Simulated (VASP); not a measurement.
# B17P16 (a cell with a defect) in VASP: single point with PBE

Aim: the single point of B17P16 (a cell with a defect) with PBE.

Program: VASP 6.6.1. These are calculated values, not measurements. Logs are shortened: lines on timing, memory, paths and dates and some standing lists are left out, and cuts for length are marked.

## 1. The cell of the first run

The cell holds a defect, 33 atoms: a = 7.878 Å, b = 7.878 Å, c = 7.878 Å, α = 109.47°, β = 109.47°, γ = 109.47°.

## 2. Single point, PBE, collinear spin

File INCAR:

```
SYSTEM = B17P16
PREC = Accurate ; ENCUT = 520
EDIFF = 1E-7 ; ISMEAR = 0
SIGMA = 0.02 ; LREAL = Auto
LASPH = .True. ; NELM = 150
ALGO = Normal ; ISIF = 2
LWAVE = .False. ; LCHARG = .False.
ISPIN = 2 ; MAGMOM = 0 0 0 0 0 0 0 0 0 0 0 0 0 0 0 0 0.13 0 0 0 0 0 0 0 0 0 0 0 0 0 0 0 0
LORBIT = 11 ; GGA = PE
NBANDS = 92
```

File KPOINTS:

```
Automatic mesh
0
Gamma
  2 2 2
  0.5 0.5 0.5
```

File POSCAR:

```
B17P16
1.0
    4.5481927936      4.5481927936     -4.5481927936
   -4.5481927936     -4.5481927936     -4.5481927936
   -4.5481927936      4.5481927936      4.5481927936
B P
17 16
Direct
    0.2590920292      0.5206328332      0.2746172066
    0.5034158849      0.2586694438      0.2535130001
    0.7473756400      0.0012805086      0.2480960133
    0.7520362824      0.5020324783      0.7510032347
   -0.0012174066      0.4998977843      0.5061701657
    0.2505016941      0.2516614954      0.4984625989
    0.5027157167      0.0057641576      0.5057618717
    0.7473762996      0.7480976850      0.5012777829
   -0.0039904861      0.7540800612      0.2540758610
    0.5043026107      0.4972171591     -0.0027850622
    0.7520348532      0.2510047511      0.0020286079
   -0.0153319138      0.2258128770      0.7258113606
    0.2505015842      0.9984646004      0.7516596493
    0.5034152253      0.7535150016      0.7586674876
   -0.0012200450      0.0061737708     -0.0001060861
    0.2590868623      0.7746208571      0.0206341297
    0.1794819475      0.6196844830      0.1196844603
    0.2360988306      0.4561479898     -0.0438492846
    0.5019262823      0.2484961723      0.0005976000
    0.7499024678      0.0020808265      0.0026076291
    0.7499034572      0.5026097406      0.5020775512
   -0.0049800000      0.5026973578      0.2537523259
    0.2507304663      0.2558541497      0.2487848584
    0.5078270876      0.0154920873      0.2606530888
    0.7435745698      0.7517814559      0.2517790146
   -0.0049807695      0.7537610334      0.0026946967
    0.5019262823      0.5005997114      0.7484936665
    0.7532777645      0.2534119709      0.7534093552
   -0.0032172119      0.2455299392      0.4913186625
    0.2501912411      0.0015783192      0.5015764730
    0.5078286266      0.7606556399      0.5154904610
   -0.0032179814     -0.0086797112      0.7455264440
    0.2507304663      0.7487870797      0.7558539525
```

Potentials or basis: VASP PAW PBE potentials, release 64 (B, P).

On the command line:

```sh
$ cat potpaw_PBE.64/B/POTCAR potpaw_PBE.64/P/POTCAR > POTCAR
$ mpirun -np 1 vasp_std > vasp.out
```

OUTCAR:

```text
SYSTEM = B17P16
   PREC = Accurate
   ENCUT = 520
   EDIFF = 1E-7
   ISMEAR = 0
   LREAL = Auto
   LASPH = .True.
   NELM = 150
   ISIF = 2
   ISPIN = 2
   LORBIT = 11
   GGA = PE

 ion  position               nearest neighbor table
   1  0.259  0.521  0.275-  17 1.72  31 1.92  22 1.98  23 2.00  18 2.32
   2  0.503  0.259  0.254-  21 1.94  24 1.95  19 1.96  23 1.97
   3  0.747  0.001  0.248-  29 1.94  20 1.94  24 1.96  25 1.97
   4  0.752  0.502  0.751-  21 1.96  27 1.96  26 1.96  28 1.97
   5  0.999  0.500  0.506-  21 1.96  29 1.96  33 1.97  22 1.99
   6  0.251  0.252  0.498-  29 1.96  27 1.97  30 1.98  23 1.98
   7  0.503  0.006  0.506-  28 1.96  30 1.97  24 1.97  31 1.97
   8  0.747  0.748  0.501-  32 1.94  21 1.94  31 1.96  25 1.97
   9  0.996  0.754  0.254-  30 1.97  25 1.98  26 1.98  22 1.98
  10  0.504  0.497  0.997-  18 1.92  19 1.96  27 1.96  25 1.97
  11  0.752  0.251  0.002-  20 1.96  19 1.96  22 1.96  28 1.97
  12  0.985  0.226  0.726-  18 1.88  32 1.94  29 1.94  28 1.98
  13  0.251  0.998  0.752-  32 1.96  19 1.97  30 1.98  33 1.98
  14  0.503  0.754  0.759-  20 1.94  31 1.95  27 1.96  33 1.97
  15  0.999  0.006  1.000-  20 1.96  32 1.96  23 1.97  26 1.99
  16  0.259  0.775  0.021-  17 1.72  24 1.92  26 1.98  33 2.00  18 2.32
  17  0.179  0.620  0.120-   1 1.72  16 1.72  18 1.78  22 2.20  26 2.20
  18  0.236  0.456  0.956-  17 1.78  12 1.88  10 1.92   1 2.32  16 2.32
  19  0.502  0.248  0.001-  11 1.96  10 1.96   2 1.96  13 1.97
  20  0.750  0.002  0.003-  14 1.94   3 1.94  11 1.96  15 1.96
  21  0.750  0.503  0.502-   2 1.94   8 1.94   4 1.96   5 1.96
  22  0.995  0.503  0.254-  11 1.96   9 1.98   1 1.98   5 1.99  17 2.20
  23  0.251  0.256  0.249-  15 1.97   2 1.97   6 1.98   1 2.00
  24  0.508  0.015  0.261-  16 1.92   2 1.95   3 1.96   7 1.97
  25  0.744  0.752  0.252-   8 1.97   3 1.97  10 1.97   9 1.98
  26  0.995  0.754  0.003-   4 1.96   9 1.98  16 1.98  15 1.99  17 2.20
  27  0.502  0.501  0.748-   4 1.96  10 1.96  14 1.96   6 1.97
  28  0.753  0.253  0.753-   7 1.96  11 1.97   4 1.97  12 1.98
  29  0.997  0.246  0.491-  12 1.94   3 1.94   5 1.96   6 1.96
  30  0.250  0.002  0.502-   7 1.97   9 1.97  13 1.98   6 1.98
  31  0.508  0.761  0.515-   1 1.92  14 1.95   8 1.96   7 1.97
  32  0.997  0.991  0.746-  12 1.94   8 1.94  15 1.96  13 1.96
  33  0.251  0.749  0.756-   5 1.97  14 1.97  13 1.98  16 2.00

  LATTYP: Found a body centered cubic cell.
 ALAT       =     9.0963855872

  Lattice vectors:

 A1 = (   4.5481927936,   4.5481927936,  -4.5481927936)
 A2 = (  -4.5481927936,  -4.5481927936,  -4.5481927936)
 A3 = (  -4.5481927936,   4.5481927936,   4.5481927936)

Analysis of symmetry for initial positions (statically):
=====================================================================
 Subroutine PRICEL returns:
 Original cell was already a primitive cell.

 Routine SETGRP: Setting up the symmetry group for a
 body centered cubic supercell.

 Subroutine GETGRP returns: Found  1 space group operations
 (whereof  1 operations were pure point group operations)
 out of a pool of 48 trial point group operations.

The static configuration has the point symmetry C_1 .

Analysis of symmetry for dynamics (positions and initial velocities):
=====================================================================
 Subroutine PRICEL returns:
 Original cell was already a primitive cell.

 Routine SETGRP: Setting up the symmetry group for a
 body centered cubic supercell.

 Subroutine GETGRP returns: Found  1 space group operations
 (whereof  1 operations were pure point group operations)
 out of a pool of 48 trial point group operations.

The dynamic configuration has the point symmetry C_1 .

Analysis of structural, dynamic, and magnetic symmetry:
=====================================================================
 Subroutine PRICEL returns:
 Original cell was already a primitive cell.

 Routine SETGRP: Setting up the symmetry group for a
 body centered cubic supercell.

 Subroutine GETGRP returns: Found  1 space group operations
 (whereof  1 operations were pure point group operations)
 out of a pool of 48 trial point group operations.

The overall configuration has the point symmetry C_1 .

 Subroutine INISYM returns: Found  1 space group operations
 (whereof  1 operations are pure point group operations),
 and found     1 'primitive' translations

----------------------------------------------------------------------------------------

                                     Primitive cell

  volume of cell :     376.3367

  direct lattice vectors                    reciprocal lattice vectors
     4.548192794  4.548192794 -4.548192794     0.000000000  0.109933774 -0.109933774
    -4.548192794 -4.548192794 -4.548192794    -0.109933774  0.000000000 -0.109933774
    -4.548192794  4.548192794  4.548192794    -0.109933774  0.109933774  0.000000000

  length of vectors
     7.877701001  7.877701001  7.877701001     0.155469835  0.155469835  0.155469835

[... 106 lines left out ...]
   dimension x,y,z NGX =    60 NGY =   60 NGZ =   60
   dimension x,y,z NGXF=   120 NGYF=  120 NGZF=  120
   ions per type =              17  16
   NGX,Y,Z   is equivalent  to a cutoff of  12.66, 12.66, 12.66 a.u.
   NGXF,Y,Z  is equivalent  to a cutoff of  25.32, 25.32, 25.32 a.u.
 SYSTEM =  B17P16
   PREC   = accura    normal or accurate (medium, high low for compatibility)
   ISTART =      0    job   : 0-new  1-cont  2-samecut
   ICHARG =      2    charge: 1-file 2-atom 10-const
   ISPIN  =      2    spin polarized calculation?
   LNONCOLLINEAR =      F non collinear calculations
   LSORBIT =      F    spin-orbit coupling
   LASPH  =      T    aspherical Exc in radial PAW
   ENCUT  =  520.0 eV  38.22 Ry    6.18 a.u.  14.65 14.65 14.65*2*pi/ulx,y,z
   NELM   =    150;   NELMIN=  2; NELMDL= -5     # of ELM steps
   EDIFF  = 0.1E-06   stopping-criterion for ELM
   LREAL  =      T    real-space projection
   EDIFFG = 0.1E-05   stopping-criterion for IOM
   NSW    =      0    number of steps for IOM
   IBRION =     -1    ionic relax: 0-MD 1-quasi-New 2-CG
   NFREE  =      0    steps in history (QN), initial steepest desc. (CG)
   ISIF   =      2    stress and relaxation
   ISYM   =      2    0-nonsym 1-usesym 2-fastsym
   POTIM  = 0.5000    time-step for ionic-motion
   TEBEG  =    0.0;   TEEND  =   0.0 temperature during run
   PSTRESS=    0.0 pullay stress
   NELECT =     131.0000    total number of electrons
   NUPDOWN=      -1.0000    fix difference up-down
   EMIN   =  10.00;   EMAX   =-10.00  energy-range for DOS
   EFERMI =   0.00;   METHOD = LEGACY
   ISMEAR =     0;   SIGMA  =   0.02  broadening in eV -4-tet -1-fermi 0-gaus
   EFERMI_NEDOS =   21; number of points for ismear=-14 and -15
   IALGO  =     38    algorithm
   IMIX   =      4    mixing-type and parameters
     AMIX     =   0.40;   BMIX     =  1.00
     AMIX_MAG =   1.60;   BMIX_MAG =  1.00
  volume/ion in A,a.u.               =      11.40        76.96
  Fermi-wavevector in a.u.,A,eV,Ry     =   1.151613  2.176232 18.044203  1.326212
  Thomas-Fermi vector in A             =   2.288269
   LORBIT       =     11    0 simple, 1 ext, 2 COOP (PROOUT), +10 PAW based schemes
   GGA     = PE    functional components
   LHFCALC =     F    Hartree Fock is set to
   AEXX    =    0.0000 exact exchange contribution
   IVDW    =     0    specifies the selected vdW correction
   LEPSILON=     F    determine dielectric tensor
   LRPA    =     F    only Hartree local field effects (RPA)
 spin polarized calculation
 Gauss-broadening in eV      SIGMA  =   0.02
  energy-cutoff  :      520.00
  volume of cell :      376.34
 maximum number of plane-waves:     10168
 NGX is ok and might be reduce to    60

 number of electron     131.0000001 magnetization       0.9999936

 Free energy of the ion-electron system (eV)
  ---------------------------------------------------
  ext. energy  EPLUGINS =         0.00000000
  ---------------------------------------------------
  free energy    TOTEN  =      -207.36116310 eV

  energy without entropy =     -207.36116310  energy(sigma->0) =     -207.36116310

 E-fermi :   8.3341     XC(G=0): -10.9919

 val. band max:        8.2593866056   @ k =  -0.2500   0.2500   0.2500
 cond. band min:       8.4106171170   @ k =   0.2500   0.2500  -0.2500
 fundamental gap:      0.1512305114
 Fermi energy:         8.3341349463

 spin component 1

 k-point     1 :       0.2500    0.2500    0.2500
  band No.  band energies     occupation
      1      -7.3766      1.00000
      2      -6.9791      1.00000
      3      -6.9037      1.00000
      4      -6.8644      1.00000
      5      -4.8714      1.00000
      6      -4.7046      1.00000
[... 309 lines left out ...]
     76      10.9014      0.00000
     77      11.1513      0.00000
 Fermi energy:         8.3341349463

 spin component 2

 k-point     1 :       0.2500    0.2500    0.2500
  band No.  band energies     occupation
      1      -7.2828      1.00000
      2      -6.9455      1.00000
      3      -6.8733      1.00000
      4      -6.8437      1.00000
      5      -4.8126      1.00000
      6      -4.6285      1.00000
[... 309 lines left out ...]
     76      10.9442      0.00000
     77      11.1875      0.00000
 [bands above 77 left out]

------------------------ aborting loop because EDIFF is reached ----------------------------------------

  FORCE on cell =-STRESS in cart. coord.  units (eV):
  Direction    XX          YY          ZZ          XY          YZ          ZX
  --------------------------------------------------------------------------------------
  -------------------------------------------------------------------------------------
  Total       14.0947253      4.3233652      4.3224999     -3.6691813     -2.6888328      3.6717055
  in kB       60.0054378     18.4058517     18.4021679    -15.6207963    -11.4471611     15.6315424
  external PRESSURE =      32.2711525 kB  Pullay stress =       0.0000000 kB

 VOLUME and BASIS-vectors are now :
 -----------------------------------------------------------------------------
  energy-cutoff  :      520.00
  volume of cell :      376.34
      direct lattice vectors                 reciprocal lattice vectors
     4.548192794  4.548192794 -4.548192794     0.000000000  0.109933774 -0.109933774
    -4.548192794 -4.548192794 -4.548192794    -0.109933774  0.000000000 -0.109933774
    -4.548192794  4.548192794  4.548192794    -0.109933774  0.109933774  0.000000000

 POSITION                                       TOTAL-FORCE (eV/Angst)
 -----------------------------------------------------------------------------------
     -2.43855      0.05947     -2.29733        -0.001067     -0.000809      0.004802
     -0.03987      2.26618     -2.31308         0.001944      0.002176     -0.000570
      2.26500      4.52177     -2.27664        -0.000747      0.002327     -0.000416
     -2.27864      4.55277     -2.28804         0.002545     -0.000891      0.003507
     -0.03314      4.57118     -4.51413        -0.002469     -0.000395      0.004239
     -2.27238      2.26183     -0.01683         0.000549     -0.000279      0.000835
[... 25 lines left out ...]
     -3.36596      3.41564     -5.65147        -0.000247     -0.005939     -0.001728
     -5.70303      1.17251     -1.10823        -0.001319      0.000491     -0.001977
 -----------------------------------------------------------------------------------
    total drift:                               -0.010075      0.004944     -0.004797

  FREE ENERGIE OF THE ION-ELECTRON SYSTEM (eV)
  ---------------------------------------------------
  free  energy   TOTEN  =      -207.3611631001 eV

  energy  without entropy=     -207.3611630977  energy(sigma->0) =     -207.36116310

 total charge

# of ion       s       p       d       tot
------------------------------------------
    1        0.674   1.265   0.000   1.938
    2        0.672   1.287   0.000   1.959
    3        0.674   1.292   0.000   1.966
    4        0.671   1.271   0.000   1.943
    5        0.676   1.257   0.000   1.933
    6        0.667   1.257   0.000   1.923
[... 25 lines left out ...]
   32        0.994   1.580   0.000   2.574
   33        0.998   1.549   0.000   2.547
--------------------------------------------------
tot         27.451  46.669   0.000  74.120

 magnetization (x)

# of ion       s       p       d       tot
------------------------------------------
    1        0.005   0.011   0.000   0.016
    2        0.002   0.002   0.000   0.004
    3        0.002   0.003   0.000   0.005
    4        0.002   0.002   0.000   0.004
    5        0.012   0.024   0.000   0.035
    6        0.001   0.000   0.000   0.002
[... 25 lines left out ...]
   32        0.001   0.001   0.000   0.002
   33        0.001   0.003   0.000   0.004
--------------------------------------------------
tot          0.163   0.292   0.000   0.455
```

Run time: 16 min. Hardware: 1 thread of Oxide Virtual Turin-like, shared host; peak memory 0.69 GiB.

Results:

| Quantity | Value |
| --- | --- |
| Free energy | -207.3612 eV |
| Pressure | 3.2 GPa |
| Largest force | 0.013 eV/Å |
| Band gap on the k mesh | 0.15 eV |
| Net moment | 1.00 μB per cell |
| Site moments | B +0.02, +0.00, +0.01, +0.04, +0.20 (each value once); P +0.03, +0.00, +0.01, -0.00 (each value once) μB |
| Valence electrons inside the program's atomic spheres | B 1.94, 1.96, 1.97, 1.93, 1.92, 1.91, 2.01 (each value once); P 2.57, 2.56, 2.58, 2.53, 2.55 (each value once) |

Forces in eV/Å, atoms in the order of the input:
```
B   -0.001 -0.001  0.005
B    0.002  0.002 -0.001
B   -0.001  0.002  0.000
B    0.003 -0.001  0.004
B   -0.002  0.000  0.004
B    0.001  0.000  0.001
B    0.002  0.000  0.000
B   -0.001  0.000 -0.002
B    0.001 -0.002  0.002
B    0.002 -0.003  0.003
B    0.003 -0.004  0.001
B    0.008  0.005 -0.005
B    0.001 -0.001  0.000
B    0.002  0.001 -0.002
B   -0.002 -0.004  0.000
B   -0.001 -0.005  0.001
B   -0.004 -0.005  0.005
P   -0.012  0.001 -0.001
P    0.000  0.000 -0.001
P   -0.003 -0.001  0.003
P   -0.003 -0.003  0.000
P    0.004  0.002 -0.012
P   -0.001  0.002 -0.001
P    0.002 -0.001 -0.002
P    0.002  0.002 -0.002
P    0.004  0.012 -0.002
P    0.000  0.001  0.000
P   -0.003  0.002 -0.002
P    0.000  0.002  0.006
P   -0.003 -0.001  0.001
P    0.002  0.002  0.001
P    0.000 -0.006 -0.002
P   -0.001  0.000 -0.002
```

Levels at points of the mesh, in eV from the valence-band top:
Spin up:
```tsv
k point	band 62	band 63	band 64	band 65	band 66	band 67	band 68	band 69	band 70	band 71
(0.25, 0.25, 0.25)	-1.93	-1.90	-1.83	-0.69	-0.12	0.37	1.45	1.50	1.59	1.65
```
Spin down:
```tsv
k point	band 62	band 63	band 64	band 65	band 66	band 67	band 68	band 69
(0.25, 0.25, 0.25)	-1.92	-1.88	-1.79	-0.51	0.33	0.45	1.49	1.54
```
